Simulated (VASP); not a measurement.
MoS, 8 atoms in the cell. It takes space group P6_3/mmc (No. 194, hexagonal). Conventional cell: a = 3.816 Å, b = 3.816 Å, c = 6.645 Å, α = 90.00°, β = 90.00°, γ = 120.00°. Within 3.6 Å of Mo (site symmetry -3m) lie 6 S at 2.76 Å and 2 Mo at 3.32 Å. Within 3.6 Å of S (site symmetry -6m2) lie 6 Mo at 2.76 Å. 

```yaml
Program: VASP 6.6.1
Task: single point
Functional: PBE
Potentials_or_basis: VASP PAW PBE potentials, release 64 (Mo_sv, S)
Cutoff: 520 eV
k_mesh: 12 × 12 × 3
Occupations: gaussian, width 0.1 eV
Spin: collinear spin
Starting_moments: "[2.0, 2.0, -2.0, -2.0, 0.0, 0.0, 0.0, 0.0] μB"
Hubbard_terms: Mo d U = 4.38 eV
Dipole_correction: no
Further_INCAR_settings: ALGO = Normal; EDIFF = 1e-06; NBANDS = 54
```

Potentials or basis: VASP PAW PBE potentials, release 64 (Mo_sv, S).

Launch:

```console
$ cat potpaw_PBE.64/Mo_sv/POTCAR potpaw_PBE.64/S/POTCAR > POTCAR
$ mpirun -np 4 vasp_std > vasp.out
```

Hardware: 4 MPI ranks on Oxide Virtual Turin-like Processor, with other jobs on the host.

Q: Estimate the wall time of this run.

A: Wall time 6.9 min on 4 MPI ranks on Oxide Virtual Turin-like Processor, on a shared host, peak memory 0.6 GiB a rank. Counts: scf iterations 19, k points 38.
